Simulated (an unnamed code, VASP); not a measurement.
Two plane-wave programs on RbScPtC6N6

```
CELL_PARAMETERS angstrom
0.00000 5.47072 5.47072
5.47072 0.00000 5.47072
5.47072 5.47072 0.00000
ATOMIC_POSITIONS crystal
Rb 0.75000 0.75000 0.75000
Sc 0.50000 0.50000 0.50000
Pt 0.00000 0.00000 0.00000
C 0.81040 0.18960 0.18960
C 0.18960 0.18960 0.81040
C 0.81040 0.18960 0.81040
C 0.18960 0.81040 0.81040
C 0.81040 0.81040 0.18960
C 0.18960 0.81040 0.18960
N 0.70310 0.29690 0.29690
N 0.29690 0.29690 0.70310
N 0.70310 0.29690 0.70310
N 0.29690 0.70310 0.70310
N 0.70310 0.70310 0.29690
N 0.29690 0.70310 0.29690
```

Alike in both runs: functional PBE; k mesh 4 × 4 × 4; occupations gaussian, width 0.1 eV; no spin polarisation.

The unnamed code relaxed the structure, and its values are those at the end. VASP's run is a single point on that final structure, the one shown.

|  | VASP | unnamed code |
| --- | --- | --- |
| version | VASP 6.6.1 | unnamed code |
| potentials or method | VASP PAW PBE potentials, release 64 (Rb_sv, Sc_sv, Pt_sv_GW, C, N) | scalar-relativistic, plane waves, PAW |
| plane-wave cutoff (eV) | 700 | 420 |
| valence electrons in the cell | 92 | 92 |

|  | VASP | unnamed code | unnamed code less VASP |
| --- | --- | --- | --- |
| gap on the k mesh at the Fermi level (eV) | none | none | - |
| pressure (GPa) | 0.4 | 0.0 | -0.32 |
| rms of the force components (eV/Å) | 0.172 | 0.002 | -0.1694 |

A gap of «none» marks a metal or a gap that the smearing closes. One of these differences is far larger than is usual between the two programs; its cause wasn't traced.

Spin-orbit coupling is off throughout. Noted on VASP's run: the standard files for N, O and F lose accuracy on very short bonds.

Time and hardware:

|  | unnamed code | VASP |
| --- | --- | --- |
| wall time | 88 s | not given |
| run on | 1 thread | 1 core |
| processor | Intel Xeon 6975P-C (Granite Rapids) | Intel Xeon Platinum 8488C (Sapphire Rapids) |
| launch command | `dft run input.yaml --threads 1 --pin off --max-ram 2560MiB --backend cpu --events-out ev --progress --plain --runs-dir out` | `mpirun -np 1 vasp_std > vasp.out` |

Each run was timed once on a host shared with other jobs, which can slow it. The unnamed code's time covers its whole relaxation, of 11 steps. The unnamed code was a development build. These times show the scale of the cost.
